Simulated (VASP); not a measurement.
Runs of VASP 6.6.1 on PbS. The structure is that of space group P-6m2 (No. 187), or close to it. The cells are those of the table. 

```csv
cell,gap on the mesh (eV),pressure (GPa)
"a = 4.034, b = 4.034, c = 3.737 Å, angles 90.0, 90.0, 120.0°, 2 atoms",none,(b)
"a = 4.144, b = 4.144, c = 3.838 Å, angles 90.0, 90.0, 120.0°, 2 atoms",none,-6.0
"a = 4.006, b = 4.006, c = 3.711 Å, angles 90.0, 90.0, 120.0°, 2 atoms",none,-1.4
"a = 4.117, b = 4.117, c = 3.813 Å, angles 90.0, 90.0, 120.0°, 2 atoms",none,(a)
"a = 4.062, b = 4.062, c = 3.763 Å, angles 90.0, 90.0, 120.0°, 2 atoms",none,-3.6
```

Alike in all rows: task single point; level LDA; potentials or basis VASP PAW LDA potentials, release 64 (Pb_d, S); no spin polarisation; k mesh 6 × 6 × 6; cutoff (eV) 500; smearing fermi-dirac 0.05 eV.

Task: Fill in the values left out.

Result: (a) -5.3; (b) -2.5.

Caveats: spin-orbit coupling is left out, which moves the levels of the heavy elements; the cell stands under tension (at least some runs); semilocal functionals underestimate gaps, and a narrow one can read as zero (at least some runs).

A k mesh can miss the band edges, and the runs leave out spin-orbit coupling on Pb.

A gap of «none» marks levels without a gap at the run's occupations.

Time and hardware: 5 timed runs behind this (LDA single point; inputs of 2 atoms) needed 23 to 30 s of wall time each (median 24 s), on one MPI rank of Intel Xeon Platinum 8259CL (Skylake/Cascade Lake). Launch command: `mpirun -np 1 vasp_std > vasp.out`. The hosts were shared with other jobs.
